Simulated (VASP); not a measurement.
# GaN: single point with r2SCAN

The system is GaN.

```xyz
8
Lattice="-3.1831 0.0000 0.0000 -1.5915 -2.7566 0.0000 0.0000 0.0000 14.8672" Properties=species:S:1:pos:R:3 pbc="T T T"
Ga   -1.5915   -0.9189    1.6153
Ga   -1.5915   -0.9189    6.7989
Ga   -3.1831   -1.8378    9.3907
Ga   -3.1831   -1.8378    4.2071
N    -1.5915   -0.9189    8.7519
N    -1.5915   -0.9189    3.5683
N    -3.1831   -1.8378    0.9765
N    -3.1831   -1.8378    6.1601
```

```
Program                : VASP 6.6.1
Task                   : single point
Functional             : r2SCAN
Potentials or basis    : VASP PAW PBE potentials, release 64 (Ga_d, N)
Cutoff                 : 520 eV
k mesh                 : 10 × 10 × 3
Occupations            : gaussian, width 0.05 eV
Spin                   : no spin polarisation
Dipole correction      : no
Further INCAR settings : ALGO = Normal; EDIFF = 1e-06; NBANDS = 46
```

```
Pressure               : 0.2 GPa
Largest force          : 2.029 eV/Å
Band gap on the k mesh : zero (band 36 reaches 3.01 eV, above the bottom of band 37 at 2.50 eV)
```

Forces in eV/Å, atoms in the order of the input:
```
Ga   0.000  0.000 -2.029
Ga   0.000  0.000 -1.214
Ga   0.000  0.000 -0.140
Ga   0.000  0.000 -1.104
N    0.000  0.000  0.888
N    0.000  0.000  1.295
N    0.000  0.000  1.312
N    0.000  0.000  0.991
```

Stress tensor (GPa, compression positive):
```
-0.85  0.00  0.00
 0.00 -0.85  0.00
 0.00  0.00  2.17
```

Levels at points of the mesh, in eV from the Fermi level:
| k point | band 34 | band 35 | band 36 | band 37 | band 38 | band 39 |
| --- | --- | --- | --- | --- | --- | --- |
| (0.00, 0.00, 0.00) | -0.94 | -0.14 | 0.48 | 0.48 | 2.53 | 3.11 |
| (0.50, 0.00, 0.00) | -2.35 | -0.88 | -0.13 | 0.43 | 2.87 | 4.15 |

It took 11 min on 1 thread of Intel(R) Xeon(R) 6975P-C (Granite Rapids), with other jobs on the host, peak memory 0.35 GiB.

Caveat: the PAW data sets were made with another functional, which shifts forces and pressure a little.
